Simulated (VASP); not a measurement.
# LiH (P3m1) in VASP: a series of runs

LiH is run at these levels: PBEsol; tasks: single point.

All numbers are computed with VASP 6.6.1; they aren't measurements. Logs are shortened: lines on timing, memory, paths and dates and some standing lists are left out, and cuts for length are marked.

## 1. The cell of the first run

Symmetry: P3m1, No. 156, trigonal system. The conventional cell has a = 2.814 Å, b = 2.814 Å, c = 15.784 Å, α = 90.00°, β = 90.00°, γ = 120.00°. Within 2.6 Å of Li (site symmetry 3m) lie 6 H at 1.99 Å. Li (site symmetry 3m) has 6 H at 1.99 Å within 2.6 Å. Li (site symmetry 3m) has 6 H at 1.99 Å within 2.6 Å. Li (site symmetry 3m) has 6 H at 1.99 Å within 2.6 Å. Within 2.6 Å of Li (site symmetry 3m) lie 6 H at 1.99 Å. Within 2.6 Å of Li (site symmetry 3m) lie 3 H at 1.99 Å. H (site symmetry 3m) has 6 Li at 1.99 Å within 2.6 Å. Within 2.6 Å of H (site symmetry 3m) lie 6 Li at 1.99 Å.

## 2. Single point, PBEsol (the distance across one plane changed)

Input file INCAR:

```
ALGO = Normal
EDIFF = 1E-6
ENCUT = 520
GGA = PS
ISIF = 2
ISMEAR = 0
LASPH = True
LCHARG = False
LREAL = False
LWAVE = False
NBANDS = 24
NELM = 60
PREC = Accurate
SIGMA = 0.05
```

Input file KPOINTS:

```
k-points
0
Gamma
  9 9 2
```

Input file POSCAR:

```
LiH
1.0
    1.9895719486     -1.9895719486      0.0000000000
    1.9895719486      0.0000000000     -1.9895719486
    9.1129883326      9.1129883326      9.1129883326
Li H
6 6
Direct
    1.0000000000      0.0000000000      0.3274840057
    0.3333333333      0.3333333333      0.1819355587
    0.6666666667      0.6666666667      0.4730324526
    1.0000000000      1.0000000000      0.7641293466
    0.3333333333      0.3333333333      0.6185808996
    0.6666666667      0.6666666667      0.0363871117
    0.6666666667      0.6666666667      0.2547097822
    0.0000000000      0.0000000000      0.1091613352
    0.3333333333      0.3333333333      0.4002582292
    0.6666666667      0.6666666667      0.6913551231
    1.0000000000      1.0000000000      0.5458066761
    0.3333333333      0.3333333333      0.8369035701
```

Potentials or basis: VASP PAW PBE potentials, release 64 (Li_sv, H).

The run is started by

```bash
$ cat potpaw_PBE.64/Li_sv/POTCAR potpaw_PBE.64/H/POTCAR > POTCAR
$ mpirun -np 1 vasp_std > vasp.out
```

OUTCAR:

```text
EDIFF = 1E-6
   ENCUT = 520
   GGA = PS
   ISIF = 2
   ISMEAR = 0
   LASPH = True
   LREAL = False
   NELM = 60
   PREC = Accurate

 ion  position               nearest neighbor table
   1  0.000  0.000  0.327-
   2  0.333  0.333  0.182-
   3  0.667  0.667  0.473-
   4  0.000  0.000  0.764-
   5  0.333  0.333  0.619-
   6  0.667  0.667  0.036-
   7  0.667  0.667  0.255-
   8  0.000  0.000  0.109-
   9  0.333  0.333  0.400-
  10  0.667  0.667  0.691-
  11  0.000  0.000  0.546-
  12  0.333  0.333  0.837-

  LATTYP: Found a hexagonal cell.
 ALAT       =     2.8136796330
 C/A-ratio  =     5.6097924638

  Lattice vectors:

 A1 = (  -1.9895719486,   0.0000000000,   1.9895719486)
 A2 = (   1.9895719486,  -1.9895719486,   0.0000000000)
 A3 = (   9.1129883326,   9.1129883326,   9.1129883326)

Analysis of symmetry for initial positions (statically):
=====================================================================
 Subroutine PRICEL returns:
 Original cell was already a primitive cell.

 Routine SETGRP: Setting up the symmetry group for a
 hexagonal supercell.

 Subroutine GETGRP returns: Found  6 space group operations
 (whereof  6 operations were pure point group operations)
 out of a pool of 24 trial point group operations.

The static configuration has the point symmetry C_3v.

Analysis of symmetry for dynamics (positions and initial velocities):
=====================================================================
 Subroutine PRICEL returns:
 Original cell was already a primitive cell.

 Routine SETGRP: Setting up the symmetry group for a
 hexagonal supercell.

 Subroutine GETGRP returns: Found  6 space group operations
 (whereof  6 operations were pure point group operations)
 out of a pool of 24 trial point group operations.

The dynamic configuration has the point symmetry C_3v.

 Subroutine INISYM returns: Found  6 space group operations
 (whereof  6 operations are pure point group operations),
 and found     1 'primitive' translations

----------------------------------------------------------------------------------------

                                     Primitive cell

  volume of cell :     108.2185

  direct lattice vectors                    reciprocal lattice vectors
     1.989571949 -1.989571949  0.000000000     0.167540226 -0.335080451  0.167540226
     1.989571949  0.000000000 -1.989571949     0.167540226  0.167540226 -0.335080451
     9.112988333  9.112988333  9.112988333     0.036577829  0.036577829  0.036577829

  length of vectors
     2.813679633  2.813679633 15.784158801     0.410388064  0.410388064  0.063354659

  position of ions in fractional coordinates (direct lattice)
     0.000000000  0.000000000  0.327484006
     0.333333333  0.333333333  0.181935559
     0.666666667  0.666666667  0.473032453
     0.000000000  0.000000000  0.764129347
     0.333333333  0.333333333  0.618580900
     0.666666667  0.666666667  0.036387112
     0.666666667  0.666666667  0.254709782
     0.000000000  0.000000000  0.109161335
     0.333333333  0.333333333  0.400258229
     0.666666667  0.666666667  0.691355123
     0.000000000  0.000000000  0.545806676
     0.333333333  0.333333333  0.836903570

  ion indices of the primitive-cell ions
   primitive index   ion index
                 1           1
                 2           2
                 3           3
                 4           4
                 5           5
                 6           6
                 7           7
                 8           8
                 9           9
                10          10
                11          11
                12          12

----------------------------------------------------------------------------------------

 KPOINTS: k-points

Automatic generation of k-mesh.
 Grid dimensions read from file:
 generate k-points for:    9    9    2

 Generating k-lattice:

  Cartesian coordinates                     Fractional coordinates (reciprocal lattice)
     0.018615581 -0.037231161  0.018615581     0.111111111  0.000000000  0.000000000
     0.018615581  0.018615581 -0.037231161     0.000000000  0.111111111  0.000000000
     0.018288915  0.018288915  0.018288915     0.000000000  0.000000000  0.500000000

  Length of vectors
     0.045598674  0.045598674  0.031677330

  Shift w.r.t. Gamma in fractional coordinates (k-lattice)
     0.000000000  0.000000000  0.000000000

 Subroutine IBZKPT returns following result:
 ===========================================

 Found     24 irreducible k-points:

 Following reciprocal coordinates:
            Coordinates               Weight
  0.000000  0.000000  0.000000      1.000000
  0.111111  0.000000  0.000000      6.000000
  0.222222  0.000000  0.000000      6.000000
  0.333333  0.000000  0.000000      6.000000
  0.444444  0.000000  0.000000      6.000000
  0.222222  0.111111 -0.000000      6.000000
[... 16 lines left out ...]
 -0.444444  0.222222  0.500000     12.000000
 -0.333333  0.333333  0.500000      2.000000
   k-points           NKPTS =     24   k-points in BZ     NKDIM =     24   number of bands    NBANDS=     24
   number of dos      NEDOS =    301   number of ions     NIONS =     12
   total plane-waves  NPLWV =  69120
   dimension x,y,z NGX =    24 NGY =   24 NGZ =  120
   dimension x,y,z NGXF=    48 NGYF=   48 NGZF=  240
   ions per type =               6   6
   NGX,Y,Z   is equivalent  to a cutoff of  14.18, 14.18, 12.64 a.u.
   NGXF,Y,Z  is equivalent  to a cutoff of  28.36, 28.36, 25.28 a.u.
 SYSTEM =  unknown system
   PREC   = accura    normal or accurate (medium, high low for compatibility)
   ISTART =      0    job   : 0-new  1-cont  2-samecut
   ICHARG =      2    charge: 1-file 2-atom 10-const
   ISPIN  =      1    spin polarized calculation?
   LNONCOLLINEAR =      F non collinear calculations
   LSORBIT =      F    spin-orbit coupling
   LASPH  =      T    aspherical Exc in radial PAW
   ENCUT  =  520.0 eV  38.22 Ry    6.18 a.u.   5.23  5.23 29.35*2*pi/ulx,y,z
   NELM   =     60;   NELMIN=  2; NELMDL= -5     # of ELM steps
   EDIFF  = 0.1E-05   stopping-criterion for ELM
   LREAL  =      F    real-space projection
   EDIFFG = 0.1E-04   stopping-criterion for IOM
   NSW    =      0    number of steps for IOM
   IBRION =     -1    ionic relax: 0-MD 1-quasi-New 2-CG
   NFREE  =      0    steps in history (QN), initial steepest desc. (CG)
   ISIF   =      2    stress and relaxation
   ISYM   =      2    0-nonsym 1-usesym 2-fastsym
   POTIM  = 0.5000    time-step for ionic-motion
   TEBEG  =    0.0;   TEEND  =   0.0 temperature during run
   PSTRESS=    0.0 pullay stress
   NELECT =      24.0000    total number of electrons
   NUPDOWN=      -1.0000    fix difference up-down
   EMIN   =  10.00;   EMAX   =-10.00  energy-range for DOS
   EFERMI =   0.00;   METHOD = LEGACY
   ISMEAR =     0;   SIGMA  =   0.05  broadening in eV -4-tet -1-fermi 0-gaus
   EFERMI_NEDOS =   21; number of points for ismear=-14 and -15
   IALGO  =     38    algorithm
   IMIX   =      4    mixing-type and parameters
     AMIX     =   0.40;   BMIX     =  1.00
     AMIX_MAG =   1.60;   BMIX_MAG =  1.00
  volume/ion in A,a.u.               =       9.02        60.86
  Fermi-wavevector in a.u.,A,eV,Ry     =   0.990934  1.872594 13.360247  0.981950
  Thomas-Fermi vector in A             =   2.122640
   LORBIT       =      0    0 simple, 1 ext, 2 COOP (PROOUT), +10 PAW based schemes
   GGA     = PS    functional components
   LHFCALC =     F    Hartree Fock is set to
   AEXX    =    0.0000 exact exchange contribution
   IVDW    =     0    specifies the selected vdW correction
   LEPSILON=     F    determine dielectric tensor
   LRPA    =     F    only Hartree local field effects (RPA)
 non-spin polarized calculation
 Gauss-broadening in eV      SIGMA  =   0.05
  energy-cutoff  :      520.00
  volume of cell :      108.22
 maximum number of plane-waves:      2939
 NGX is ok and might be reduce to    24

 number of electron      24.0000022 magnetization

 Free energy of the ion-electron system (eV)
  ---------------------------------------------------
  ext. energy  EPLUGINS =         0.00000000
  ---------------------------------------------------
  free energy    TOTEN  =       -34.81391611 eV

  energy without entropy =      -34.80950470  energy(sigma->0) =      -34.81171040

 E-fermi :   1.2157     XC(G=0):  -8.1753

 val. band max:        1.2099719791   @ k =  -0.4444   0.2222   0.5000
 cond. band min:       1.3123545435   @ k =  -0.3333   0.3333   0.5000
 fundamental gap:      0.1023825645
 Fermi energy:         1.2156813575

 k-point     1 :       0.0000    0.0000    0.0000
  band No.  band energies     occupation
      1     -46.1799      2.00000
      2     -45.3407      2.00000
      3     -44.6303      2.00000
      4     -43.9487      2.00000
      5     -43.2695      2.00000
      6     -42.4148      2.00000
[... 16 lines left out ...]
     23      14.8935      0.00000
     24      14.8936      0.00000

 k-point     2 :       0.1111    0.0000    0.0000
  band No.  band energies     occupation
      1     -46.1761      2.00000
      2     -45.3367      2.00000
      3     -44.6262      2.00000
      4     -43.9447      2.00000
      5     -43.2655      2.00000
      6     -42.4108      2.00000
[... 16 lines left out ...]
     23      13.8356      0.00000
     24      14.0945      0.00000
[... 565 lines left out ...]
     23       7.9758      0.00000
     24       8.8560      0.00000

 k-point    24 :      -0.3333    0.3333    0.5000
  band No.  band energies     occupation
      1     -46.1429      2.00000
      2     -45.3010      2.00000
      3     -44.5906      2.00000
      4     -43.9091      2.00000
      5     -43.2300      2.00000
      6     -42.3757      2.00000
[... 16 lines left out ...]
     23       7.1883      0.00000
     24       8.1412      0.00000

------------------------ aborting loop because EDIFF is reached ----------------------------------------

  FORCE on cell =-STRESS in cart. coord.  units (eV):
  Direction    XX          YY          ZZ          XY          YZ          ZX
  --------------------------------------------------------------------------------------
  -------------------------------------------------------------------------------------
  Total       -0.4809749     -0.4809749     -0.4809749     -1.0042315     -1.0042315     -1.0042315
  in kB       -7.1208462     -7.1208462     -7.1208462    -14.8676741    -14.8676741    -14.8676741
  external PRESSURE =      -7.1208462 kB  Pullay stress =       0.0000000 kB

 VOLUME and BASIS-vectors are now :
 -----------------------------------------------------------------------------
  energy-cutoff  :      520.00
  volume of cell :      108.22
      direct lattice vectors                 reciprocal lattice vectors
     1.989571949 -1.989571949  0.000000000     0.167540226 -0.335080451  0.167540226
     1.989571949  0.000000000 -1.989571949     0.167540226  0.167540226 -0.335080451
     9.112988333  9.112988333  9.112988333     0.036577829  0.036577829  0.036577829

 POSITION                                       TOTAL-FORCE (eV/Angst)
 -----------------------------------------------------------------------------------
      2.98436      2.98436      2.98436         0.180429      0.180429      0.180429
      2.98436      0.99479      0.99479         0.229162      0.229162      0.229162
      6.96350      2.98436      2.98436         0.172262      0.172262      0.172262
      6.96350      6.96350      6.96350         0.364132      0.364132      0.364132
      6.96350      4.97393      4.97393         0.171344      0.171344      0.171344
      2.98436     -0.99479     -0.99479        -0.202549     -0.202549     -0.202549
      4.97393      0.99479      0.99479        -0.185839     -0.185839     -0.185839
      0.99479      0.99479      0.99479        -0.252413     -0.252413     -0.252413
      4.97393      2.98436      2.98436        -0.174248     -0.174248     -0.174248
      8.95307      4.97393      4.97393        -0.186203     -0.186203     -0.186203
      4.97393      4.97393      4.97393        -0.171700     -0.171700     -0.171700
      8.95307      6.96350      6.96350         0.055623      0.055623      0.055623
 -----------------------------------------------------------------------------------
    total drift:                               -0.000172     -0.000172     -0.000172

  FREE ENERGIE OF THE ION-ELECTRON SYSTEM (eV)
  ---------------------------------------------------
  free  energy   TOTEN  =       -34.8139161071 eV

  energy  without entropy=      -34.8095046955  energy(sigma->0) =      -34.81171040
```

Run time: 92 s. Hardware: 1 thread of Intel Xeon Platinum 8488C (Sapphire Rapids), shared host; peak memory 0.24 GiB.

Results:

| Property | Result |
| --- | --- |
| Free energy | -34.8139 eV |
| Largest force | 0.631 eV/Å |
| Band gap on the k mesh | zero (bands 12 and 13 overlap by 0.57 eV) |

Forces on the atoms (eV/Å):
```
Li   0.180  0.180  0.180
Li   0.229  0.229  0.229
Li   0.172  0.172  0.172
Li   0.364  0.364  0.364
Li   0.171  0.171  0.171
Li  -0.203 -0.203 -0.203
H   -0.186 -0.186 -0.186
H   -0.252 -0.252 -0.252
H   -0.174 -0.174 -0.174
H   -0.186 -0.186 -0.186
H   -0.172 -0.172 -0.172
H    0.056  0.056  0.056
```

Caveat: the cell differs from its parent crystal (the distance across one plane changed); the cutoff is under 1.25 times the usual one of these potentials, so pressure, stress and relaxed cells hold a basis-set (Pulay) error; the PAW data sets were made with another functional, which shifts forces and pressure a little.

(Continued in part 2 of 2.)

The gap in the log of VASP goes by the Fermi energy; the results here count the filled bands.